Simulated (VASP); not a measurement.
# KMgF3 (R-3m) in VASP: further runs

Runs on KMgF3. Level: PBEsol. Tasks: single point.

Program: VASP 6.6.1. These are calculated values, not measurements. Logs are shortened: lines on timing, memory, paths and dates and some standing lists are left out, and cuts for length are marked.

## Step 1: The cell of the first run

The structure is trigonal, space group R-3m (No. 166). The conventional cell has a = 5.951 Å, b = 5.951 Å, c = 6.195 Å, α = 90.00°, β = 90.00°, γ = 120.00°. Within 3.6 Å of K (site symmetry -3m) lie 12 F at 2.69 to 2.98 Å and 8 Mg at 3.10 to 3.59 Å. Mg (site symmetry -3m) has 6 F at 2.00 Å within 2.7 Å. F (site symmetry 2/m) has 2 Mg at 2.00 Å and 2 K at 2.69 Å and 4 F at 2.69 Å within 2.7 Å.

## Step 2: Single point, PBEsol

Contents of INCAR:

```
PREC = Accurate
ENCUT = 600
EDIFF = 1E-6
ISMEAR = 0
SIGMA = 0.05
LREAL = F
LASPH = T
NELM = 120
ALGO = Normal
ISIF = 2
LWAVE = F
LCHARG = F
GGA = PS
NBANDS = 24
GGA_COMPAT = F
```

Contents of KPOINTS:

```
Automatic mesh
0
Gamma
  6 6 6
```

Contents of POSCAR:

```
KMgF3
1.0
    3.9973946675     -0.2103891930     -0.2103891930
   -0.2103891930      3.9973946675     -0.2103891930
   -0.2103891930     -0.2103891930      3.9973946675
K Mg F
1 1 3
Direct
    0.5000000000      0.5000000000      0.5000000000
    0.0000000000      0.0000000000      0.0000000000
    0.5000000000      0.0000000000      0.0000000000
    0.0000000000      0.5000000000      0.0000000000
    0.0000000000      0.0000000000      0.5000000000
```

Potentials or basis: VASP PAW PBE potentials, release 64 (K_sv, Mg, F).

Command:

```
$ cat potpaw_PBE.64/K_sv/POTCAR potpaw_PBE.64/Mg/POTCAR potpaw_PBE.64/F/POTCAR > POTCAR
$ mpirun -np 1 vasp_std > vasp.out
```

OUTCAR:

```text
PREC = Accurate
   ENCUT = 600
   EDIFF = 1E-6
   ISMEAR = 0
   LREAL = F
   LASPH = T
   NELM = 120
   ISIF = 2
   GGA = PS

 ion  position               nearest neighbor table
   1  0.500  0.500  0.500-   3 2.69   4 2.69   5 2.69   3 2.69   4 2.69   5 2.69   2 3.10   2 3.10
                             2 3.59   2 3.59   2 3.59   2 3.59   2 3.59   2 3.59
   2  0.000  0.000  0.000-   3 2.00   4 2.00   5 2.00   5 2.00   4 2.00   3 2.00   1 3.10   1 3.10
                             1 3.59   1 3.59   1 3.59   1 3.59   1 3.59   1 3.59
   3  0.500  0.000  0.000-   2 2.00   2 2.00   1 2.69   1 2.69
   4  0.000  0.500  0.000-   2 2.00   2 2.00   1 2.69   1 2.69
   5  0.000  0.000  0.500-   2 2.00   2 2.00   1 2.69   1 2.69

  LATTYP: Found a trigonal (rhomboedric) cell.
 ALAT       =     4.0084524885
 COS(alpha) =    -0.1019283746

  Lattice vectors:

 A1 = (   3.9973946675,  -0.2103891930,  -0.2103891930)
 A2 = (  -0.2103891930,   3.9973946675,  -0.2103891930)
 A3 = (  -0.2103891930,  -0.2103891930,   3.9973946675)

Analysis of symmetry for initial positions (statically):
=====================================================================
 Subroutine PRICEL returns:
 Original cell was already a primitive cell.

 Routine SETGRP: Setting up the symmetry group for a
 trigonal (rhombohedral) supercell.

 Subroutine GETGRP returns: Found 12 space group operations
 (whereof 12 operations were pure point group operations)
 out of a pool of 12 trial point group operations.

The static configuration has the point symmetry D_3d.

Analysis of symmetry for dynamics (positions and initial velocities):
=====================================================================
 Subroutine PRICEL returns:
 Original cell was already a primitive cell.

 Routine SETGRP: Setting up the symmetry group for a
 trigonal (rhombohedral) supercell.

 Subroutine GETGRP returns: Found 12 space group operations
 (whereof 12 operations were pure point group operations)
 out of a pool of 12 trial point group operations.

The dynamic configuration has the point symmetry D_3d.

 Subroutine INISYM returns: Found 12 space group operations
 (whereof 12 operations are pure point group operations),
 and found     1 'primitive' translations

----------------------------------------------------------------------------------------

                                     Primitive cell

  volume of cell :      63.3256

  direct lattice vectors                    reciprocal lattice vectors
     3.997394668 -0.210389193 -0.210389193     0.251634486  0.013979694  0.013979694
    -0.210389193  3.997394668 -0.210389193     0.013979694  0.251634486  0.013979694
    -0.210389193 -0.210389193  3.997394668     0.013979694  0.013979694  0.251634486

  length of vectors
     4.008452489  4.008452489  4.008452489     0.252409941  0.252409941  0.252409941

  position of ions in fractional coordinates (direct lattice)
     0.500000000  0.500000000  0.500000000
     0.000000000  0.000000000  0.000000000
     0.500000000  1.000000000  1.000000000
     1.000000000  0.500000000  1.000000000
     1.000000000  1.000000000  0.500000000

  ion indices of the primitive-cell ions
   primitive index   ion index
                 1           1
                 2           2
                 3           3
                 4           4
                 5           5

----------------------------------------------------------------------------------------

 KPOINTS: Automatic mesh

Automatic generation of k-mesh.
 Grid dimensions read from file:
 generate k-points for:    6    6    6

 Generating k-lattice:

  Cartesian coordinates                     Fractional coordinates (reciprocal lattice)
     0.041939081  0.002329949  0.002329949     0.166666667 -0.000000000  0.000000000
     0.002329949  0.041939081  0.002329949    -0.000000000  0.166666667  0.000000000
     0.002329949  0.002329949  0.041939081     0.000000000  0.000000000  0.166666667

  Length of vectors
     0.042068323  0.042068323  0.042068323

  Shift w.r.t. Gamma in fractional coordinates (k-lattice)
     0.000000000  0.000000000  0.000000000

 Subroutine IBZKPT returns following result:
 ===========================================

 Found     32 irreducible k-points:

 Following reciprocal coordinates:
            Coordinates               Weight
  0.000000  0.000000  0.000000      1.000000
  0.166667  0.000000  0.000000      6.000000
  0.333333 -0.000000  0.000000      6.000000
  0.500000  0.000000  0.000000      3.000000
  0.166667  0.166667 -0.000000      6.000000
  0.333333  0.166667  0.000000     12.000000
[... 16 lines left out ...]
  0.500000  0.500000  0.166667      6.000000
 -0.333333  0.500000  0.166667     12.000000
 [... further k-points ...]
   k-points           NKPTS =     32   k-points in BZ     NKDIM =     32   number of bands    NBANDS=     24
   number of dos      NEDOS =    301   number of ions     NIONS =      5
   total plane-waves  NPLWV =  32768
   dimension x,y,z NGX =    32 NGY =   32 NGZ =   32
   dimension x,y,z NGXF=    64 NGYF=   64 NGZF=   64
   ions per type =               1   1   3
   NGX,Y,Z   is equivalent  to a cutoff of  13.27, 13.27, 13.27 a.u.
   NGXF,Y,Z  is equivalent  to a cutoff of  26.54, 26.54, 26.54 a.u.
 SYSTEM =  unknown system
   PREC   = accura    normal or accurate (medium, high low for compatibility)
   ISTART =      0    job   : 0-new  1-cont  2-samecut
   ICHARG =      2    charge: 1-file 2-atom 10-const
   ISPIN  =      1    spin polarized calculation?
   LNONCOLLINEAR =      F non collinear calculations
   LSORBIT =      F    spin-orbit coupling
   LASPH  =      T    aspherical Exc in radial PAW
   ENCUT  =  600.0 eV  44.10 Ry    6.64 a.u.   8.01  8.01  8.01*2*pi/ulx,y,z
   NELM   =    120;   NELMIN=  2; NELMDL= -5     # of ELM steps
   EDIFF  = 0.1E-05   stopping-criterion for ELM
   LREAL  =      F    real-space projection
   EDIFFG = 0.1E-04   stopping-criterion for IOM
   NSW    =      0    number of steps for IOM
   IBRION =     -1    ionic relax: 0-MD 1-quasi-New 2-CG
   NFREE  =      0    steps in history (QN), initial steepest desc. (CG)
   ISIF   =      2    stress and relaxation
   ISYM   =      2    0-nonsym 1-usesym 2-fastsym
   POTIM  = 0.5000    time-step for ionic-motion
   TEBEG  =    0.0;   TEEND  =   0.0 temperature during run
   PSTRESS=    0.0 pullay stress
   NELECT =      32.0000    total number of electrons
   NUPDOWN=      -1.0000    fix difference up-down
   EMIN   =  10.00;   EMAX   =-10.00  energy-range for DOS
   EFERMI =   0.00;   METHOD = LEGACY
   ISMEAR =     0;   SIGMA  =   0.05  broadening in eV -4-tet -1-fermi 0-gaus
   EFERMI_NEDOS =   21; number of points for ismear=-14 and -15
   IALGO  =     38    algorithm
   IMIX   =      4    mixing-type and parameters
     AMIX     =   0.40;   BMIX     =  1.00
     AMIX_MAG =   1.60;   BMIX_MAG =  1.00
  volume/ion in A,a.u.               =      12.67        85.47
  Fermi-wavevector in a.u.,A,eV,Ry     =   1.303962  2.464132 23.134232  1.700318
  Thomas-Fermi vector in A             =   2.434930
   LORBIT       =      0    0 simple, 1 ext, 2 COOP (PROOUT), +10 PAW based schemes
   GGA     = PS    functional components
   LHFCALC =     F    Hartree Fock is set to
   AEXX    =    0.0000 exact exchange contribution
   IVDW    =     0    specifies the selected vdW correction
   LEPSILON=     F    determine dielectric tensor
   LRPA    =     F    only Hartree local field effects (RPA)
 non-spin polarized calculation
 Gauss-broadening in eV      SIGMA  =   0.05
  energy-cutoff  :      600.00
  volume of cell :       63.33
 maximum number of plane-waves:      2135
   NGX = 17   NGY = 17   NGZ = 17

 number of electron      31.9999989 magnetization

 Free energy of the ion-electron system (eV)
  ---------------------------------------------------
  ext. energy  EPLUGINS =         0.00000000
  ---------------------------------------------------
  free energy    TOTEN  =       -24.95000017 eV

  energy without entropy =      -24.95000017  energy(sigma->0) =      -24.95000017

 E-fermi :  -1.3090     XC(G=0):  -9.9346

 val. band max:       -1.5289563077   @ k =   0.5000   0.5000   0.5000
 cond. band min:       5.3175466481   @ k =   0.0000   0.0000   0.0000
 fundamental gap:      6.8465029558
 Fermi energy:        -1.3089695039

 k-point     1 :       0.0000    0.0000    0.0000
  band No.  band energies     occupation
      1     -27.2122      2.00000
      2     -21.6676      2.00000
      3     -20.9718      2.00000
      4     -20.9718      2.00000
      5     -10.9472      2.00000
      6     -10.7277      2.00000
[... 16 lines left out ...]
     23      12.5866      0.00000
     24      14.2931      0.00000

 k-point     2 :       0.1667    0.0000    0.0000
  band No.  band energies     occupation
      1     -27.2045      2.00000
      2     -21.6373      2.00000
      3     -21.0130      2.00000
      4     -20.9706      2.00000
      5     -10.9151      2.00000
      6     -10.7325      2.00000
[... 16 lines left out ...]
     23      12.3457      0.00000
     24      14.6608      0.00000

 k-point     3 :       0.3333   -0.0000    0.0000
  band No.  band energies     occupation
      1     -27.1891      2.00000
      2     -21.5626      2.00000
      3     -21.1094      2.00000
      4     -20.9681      2.00000
      5     -10.8507      2.00000
      6     -10.7411      2.00000
[... 16 lines left out ...]
     23      11.9923      0.00000
     24      14.3902      0.00000
[... 514 lines left out ...]
 k-point    23 :       0.5000    0.5000    0.1667
  band No.  band energies     occupation
      1     -27.1591      2.00000
      2     -21.2830      2.00000
      3     -21.2407      2.00000
      4     -21.0671      2.00000
      5     -10.9528      2.00000
      6     -10.8331      2.00000
[... 16 lines left out ...]
     23      12.3643      0.00000
     24      12.4158      0.00000

 k-point    24 :      -0.3333    0.5000    0.1667
  band No.  band energies     occupation
      1     -27.1645      2.00000
      2     -21.3691      2.00000
      3     -21.2285      2.00000
      4     -20.9966      2.00000
      5     -10.9361      2.00000
      6     -10.8306      2.00000
[... 16 lines left out ...]
     23      12.4540      0.00000
     24      13.0424      0.00000

 [... further k-points ...]

------------------------ aborting loop because EDIFF is reached ----------------------------------------

  FORCE on cell =-STRESS in cart. coord.  units (eV):
  Direction    XX          YY          ZZ          XY          YZ          ZX
  --------------------------------------------------------------------------------------
  -------------------------------------------------------------------------------------
  Total        0.1522168      0.1522168      0.1522168      1.9642773      1.9642773      1.9642773
  in kB        3.8511821      3.8511821      3.8511821     49.6974582     49.6974582     49.6974582
  external PRESSURE =       3.8511821 kB  Pullay stress =       0.0000000 kB

 VOLUME and BASIS-vectors are now :
 -----------------------------------------------------------------------------
  energy-cutoff  :      600.00
  volume of cell :       63.33
      direct lattice vectors                 reciprocal lattice vectors
     3.997394668 -0.210389193 -0.210389193     0.251634486  0.013979694  0.013979694
    -0.210389193  3.997394668 -0.210389193     0.013979694  0.251634486  0.013979694
    -0.210389193 -0.210389193  3.997394668     0.013979694  0.013979694  0.251634486

 POSITION                                       TOTAL-FORCE (eV/Angst)
 -----------------------------------------------------------------------------------
      1.78831      1.78831      1.78831         0.000000     -0.000000      0.000000
      0.00000      0.00000      0.00000        -0.000000      0.000000      0.000000
      1.99870     -0.10519     -0.10519         0.000000      0.000000      0.000000
     -0.10519      1.99870     -0.10519        -0.000000      0.000000      0.000000
     -0.10519     -0.10519      1.99870        -0.000000      0.000000     -0.000000
 -----------------------------------------------------------------------------------
    total drift:                                0.000000      0.000000     -0.000000

  FREE ENERGIE OF THE ION-ELECTRON SYSTEM (eV)
  ---------------------------------------------------
  free  energy   TOTEN  =       -24.9500001731 eV

  energy  without entropy=      -24.9500001731  energy(sigma->0) =      -24.95000017
```

Run time: 69 s. Hardware: 1 thread of Intel Xeon 8259CL, shared host; peak memory 0.21 GiB.

Results:

* Free energy: -24.9500 eV
* Pressure: 0.4 GPa
* Band gap on the k mesh: 6.85 eV (least direct gap 6.95 eV)

Caveat: the PAW data sets were made with another functional, which shifts forces and pressure a little. A k mesh can miss the band edges.

[end of part 1 of 2]
